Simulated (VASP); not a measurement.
# In6As (P-31m) in VASP: single point with PBE

Aim: the single point of In6As with PBE.

All numbers are computed with VASP 6.6.1; they aren't measurements. Logs are shortened: lines on timing, memory, paths and dates and some standing lists are left out, and cuts for length are marked.

## Step 1: The cell of the first run

The structure is trigonal, space group P-31m (No. 162). Conventional cell: a = 6.171 Å, b = 6.171 Å, c = 5.853 Å, α = 90.00°, β = 90.00°, γ = 120.00°. Within 3.9 Å of In (site symmetry m) lie 1 As at 2.80 Å and 10 In at 3.18 to 3.83 Å. As (site symmetry -3m) has 6 In at 2.80 Å within 3.7 Å.

The cell was generated, and may not be a known phase.

## Step 2: Single point, PBE

Input file INCAR:

```
SYSTEM = In6As
ALGO = Normal ; EDIFF = 1E-6
ENCUT = 500 ; GGA = PE
GGA_COMPAT = .False. ; ISIF = 2
ISMEAR = 0 ; LASPH = .True.
LCHARG = .False. ; LREAL = .False.
LWAVE = .False. ; NBANDS = 50
NELM = 120 ; PREC = Accurate
SIGMA = 0.2
```

Input file KPOINTS:

```
k-points
0
Gamma
  3 3 3
  0 0 0
```

Input file POSCAR:

```
In6As
1.0
    6.1708171429     -0.0000000028      0.0000000000
   -3.0854085690      5.3440844093      0.0000000000
    0.0000000000      0.0000000000      5.8527474877
In As
6 1
Direct
    0.3826830432      0.0000000000      0.2578591424
    0.0000000000      0.3826830432      0.2578591424
    0.6173169568      0.6173169568      0.2578591424
    0.0000000000      0.6173169568      0.7421408576
    0.6173169568      0.0000000000      0.7421408576
    0.3826830432      0.3826830432      0.7421408576
    0.0000000000      0.0000000000      0.0000000000
```

Potentials or basis: VASP PAW PBE potentials, release 64 (In_d, As).

Started as:

```sh
cat potpaw_PBE.64/In_d/POTCAR potpaw_PBE.64/As/POTCAR > POTCAR
mpirun -np 1 vasp_std > vasp.out
```

OUTCAR:

```text
SYSTEM = In6As
   EDIFF = 1E-6
   ENCUT = 500
   GGA = PE
   ISIF = 2
   ISMEAR = 0
   LASPH = .True.
   LREAL = .False.
   NELM = 120
   PREC = Accurate

 ion  position               nearest neighbor table
   1  0.383  0.000  0.258-   7 2.80   5 3.18   3 3.33   2 3.33   3 3.33   2 3.33   5 3.35   6 3.69
                             4 3.69   6 3.83   4 3.83
   2  0.000  0.383  0.258-   7 2.80   4 3.18   3 3.33   3 3.33   1 3.33   1 3.33   4 3.35   6 3.69
                             5 3.69   6 3.83   5 3.83
   3  0.617  0.617  0.258-   7 2.80   6 3.18   2 3.33   1 3.33   2 3.33   1 3.33   6 3.35   4 3.69
                             5 3.69   4 3.83   5 3.83
   4  0.000  0.617  0.742-   7 2.80   2 3.18   6 3.33   6 3.33   5 3.33   5 3.33   2 3.35   3 3.69
                             1 3.69   3 3.83   1 3.83
   5  0.617  0.000  0.742-   7 2.80   1 3.18   6 3.33   4 3.33   6 3.33   4 3.33   1 3.35   3 3.69
                             2 3.69   3 3.83   2 3.83
   6  0.383  0.383  0.742-   7 2.80   3 3.18   4 3.33   5 3.33   4 3.33   5 3.33   3 3.35   2 3.69
                             1 3.69   2 3.83   1 3.83
   7  0.000  0.000  0.000-   1 2.80   5 2.80   4 2.80   2 2.80   3 2.80   6 2.80

  LATTYP: Found a hexagonal cell.
 ALAT       =     6.1708171429
 C/A-ratio  =     0.9484558288

  Lattice vectors:

 A1 = (   6.1708171429,  -0.0000000028,   0.0000000000)
 A2 = (  -3.0854085690,   5.3440844093,   0.0000000000)
 A3 = (   0.0000000000,   0.0000000000,   5.8527474877)

Analysis of symmetry for initial positions (statically):
=====================================================================
 Subroutine PRICEL returns:
 Original cell was already a primitive cell.

 Routine SETGRP: Setting up the symmetry group for a
 hexagonal supercell.

 Subroutine GETGRP returns: Found 12 space group operations
 (whereof 12 operations were pure point group operations)
 out of a pool of 24 trial point group operations.

The static configuration has the point symmetry D_3d.

Analysis of symmetry for dynamics (positions and initial velocities):
=====================================================================
 Subroutine PRICEL returns:
 Original cell was already a primitive cell.

 Routine SETGRP: Setting up the symmetry group for a
 hexagonal supercell.

 Subroutine GETGRP returns: Found 12 space group operations
 (whereof 12 operations were pure point group operations)
 out of a pool of 24 trial point group operations.

The dynamic configuration has the point symmetry D_3d.

 Subroutine INISYM returns: Found 12 space group operations
 (whereof 12 operations are pure point group operations),
[... 94 lines left out ...]
   ISIF   =      2    stress and relaxation
   ISYM   =      2    0-nonsym 1-usesym 2-fastsym
   POTIM  = 0.5000    time-step for ionic-motion
   TEBEG  =    0.0;   TEEND  =   0.0 temperature during run
   PSTRESS=    0.0 pullay stress
   NELECT =      83.0000    total number of electrons
   NUPDOWN=      -1.0000    fix difference up-down
   EMIN   =  10.00;   EMAX   =-10.00  energy-range for DOS
   EFERMI =   0.00;   METHOD = LEGACY
   ISMEAR =     0;   SIGMA  =   0.20  broadening in eV -4-tet -1-fermi 0-gaus
   EFERMI_NEDOS =   21; number of points for ismear=-14 and -15
   IALGO  =     38    algorithm
   IMIX   =      4    mixing-type and parameters
     AMIX     =   0.40;   BMIX     =  1.00
     AMIX_MAG =   1.60;   BMIX_MAG =  1.00
  volume/ion in A,a.u.               =      27.57       186.07
  Fermi-wavevector in a.u.,A,eV,Ry     =   1.235688  2.335112 20.775084  1.526926
  Thomas-Fermi vector in A             =   2.370328
   LORBIT       =      0    0 simple, 1 ext, 2 COOP (PROOUT), +10 PAW based schemes
   GGA     = PE    functional components
   LHFCALC =     F    Hartree Fock is set to
   AEXX    =    0.0000 exact exchange contribution
   IVDW    =     0    specifies the selected vdW correction
   LEPSILON=     F    determine dielectric tensor
   LRPA    =     F    only Hartree local field effects (RPA)
 non-spin polarized calculation
 Gauss-broadening in eV      SIGMA  =   0.20
  energy-cutoff  :      500.00
  volume of cell :      193.01
 maximum number of plane-waves:      4929
 NGX is ok and might be reduce to    48

 number of electron      83.0000009 magnetization

 Free energy of the ion-electron system (eV)
  ---------------------------------------------------
  ext. energy  EPLUGINS =         0.00000000
  ---------------------------------------------------
  free energy    TOTEN  =       -19.78930804 eV

  energy without entropy =      -19.72938984  energy(sigma->0) =      -19.75934894

 E-fermi :   6.5976     XC(G=0):  -9.8098

 val. band max:        6.5388011893   @ k =   0.0000   0.0000   0.3333
 cond. band min:       6.6370549809   @ k =   0.3333   0.0000   0.0000
 fundamental gap:      0.0982537915
 Fermi energy:         6.5975772862

 k-point     1 :       0.0000    0.0000    0.0000
  band No.  band energies     occupation
      1      -8.3815      2.00000
      2      -8.3450      2.00000
      3      -8.2923      2.00000
      4      -8.2513      2.00000
      5      -8.2513      2.00000
      6      -8.2467      2.00000
[... 360 lines left out ...]
     49       9.8742      0.00000
     50      10.8717      0.00000

------------------------ aborting loop because EDIFF is reached ----------------------------------------

  FORCE on cell =-STRESS in cart. coord.  units (eV):
  Direction    XX          YY          ZZ          XY          YZ          ZX
  --------------------------------------------------------------------------------------
  -------------------------------------------------------------------------------------
  Total        0.4943298      0.4943298      0.3578437      0.0000000     -0.0000000     -0.0000000
  in kB        4.1034728      4.1034728      2.9704910      0.0000000     -0.0000000     -0.0000000
  external PRESSURE =       3.7258122 kB  Pullay stress =       0.0000000 kB

 VOLUME and BASIS-vectors are now :
 -----------------------------------------------------------------------------
  energy-cutoff  :      500.00
  volume of cell :      193.01
      direct lattice vectors                 reciprocal lattice vectors
     6.170817143 -0.000000003  0.000000000     0.162053092  0.093561396  0.000000000
    -3.085408569  5.344084409  0.000000000     0.000000000  0.187122793  0.000000000
     0.000000000  0.000000000  5.852747488     0.000000000  0.000000000  0.170859926

 POSITION                                       TOTAL-FORCE (eV/Angst)
 -----------------------------------------------------------------------------------
      2.36147     -0.00000      1.50918         0.035877     -0.000000      0.012448
     -1.18073      2.04509      1.50918        -0.017939      0.031071      0.012448
      1.90468      3.29899      1.50918        -0.017939     -0.031071      0.012448
     -1.90468      3.29899      4.34356         0.017939     -0.031071     -0.012448
      3.80935     -0.00000      4.34356        -0.035877      0.000000     -0.012448
      1.18073      2.04509      4.34356         0.017939      0.031071     -0.012448
      0.00000      0.00000      0.00000        -0.000000      0.000000     -0.000000
 -----------------------------------------------------------------------------------
    total drift:                                0.000000      0.000000     -0.000000

  FREE ENERGIE OF THE ION-ELECTRON SYSTEM (eV)
  ---------------------------------------------------
  free  energy   TOTEN  =       -19.7893080354 eV

  energy  without entropy=      -19.7293898435  energy(sigma->0) =      -19.75934894
```

OSZICAR:

```text
N       E                     dE             d eps       ncg     rms          rms(c)
DAV:   1     0.854536878550E+03    0.85454E+03   -0.38378E+04   700   0.213E+03
DAV:   2     0.852406372015E+02   -0.76930E+03   -0.75641E+03   700   0.532E+02
DAV:   3    -0.144495719756E+02   -0.99690E+02   -0.97449E+02   764   0.211E+02
DAV:   4    -0.200231581815E+02   -0.55736E+01   -0.55225E+01   816   0.529E+01
DAV:   5    -0.202469604152E+02   -0.22380E+00   -0.22315E+00   988   0.907E+00    0.685E+00
DAV:   6    -0.197938345565E+02    0.45313E+00   -0.95807E-01   876   0.799E+00    0.361E+00
DAV:   7    -0.197957631691E+02   -0.19286E-02   -0.53296E-01   966   0.337E+00    0.917E-01
DAV:   8    -0.197902471852E+02    0.55160E-02   -0.60368E-02   926   0.153E+00    0.537E-01
DAV:   9    -0.197892584440E+02    0.98874E-03   -0.12993E-02   908   0.702E-01    0.276E-01
DAV:  10    -0.197892800117E+02   -0.21568E-04   -0.20987E-03  1010   0.335E-01    0.215E-01
DAV:  11    -0.197893214479E+02   -0.41436E-04   -0.35162E-04  1028   0.971E-02    0.409E-02
DAV:  12    -0.197893090150E+02    0.12433E-04   -0.67618E-05   870   0.785E-02    0.146E-02
DAV:  13    -0.197893080354E+02    0.97964E-06   -0.83309E-06   660   0.149E-02
   1 F= -.19789308E+02 E0= -.19759349E+02  d E =-.599182E-01
```

Run time: 76 s. Hardware: 1 thread of Intel Xeon 8481C, shared host; peak memory 0.34 GiB.

What came out:

```
Free energy            : -19.7893 eV
Pressure               : 0.4 GPa
Largest force          : 0.038 eV/Å
Band gap on the k mesh : zero (an odd number of electrons rules out a gap without spin polarisation)
```

Forces in eV/Å, atoms in the order of the input:
```
In   0.036  0.000  0.012
In  -0.018  0.031  0.012
In  -0.018 -0.031  0.012
In   0.018 -0.031 -0.012
In  -0.036  0.000 -0.012
In   0.018  0.031 -0.012
As   0.000  0.000  0.000
```

Levels at points of the mesh, in eV from the Fermi level:
```csv
k point,band 38,band 39,band 40,band 41,band 42,band 43,band 44,band 45
"(0.00, 0.00, 0.00)",-2.73,-2.66,-1.09,0.22,0.22,0.63,0.66,0.66
```

Caveat: the k points lie up to 0.39 Å⁻¹ apart, too coarse for converged energies and pressures of a metal; spin-orbit coupling is left out, which moves the levels of the heavy elements.

The gap in the log of VASP goes by the Fermi energy; the results here count the filled bands.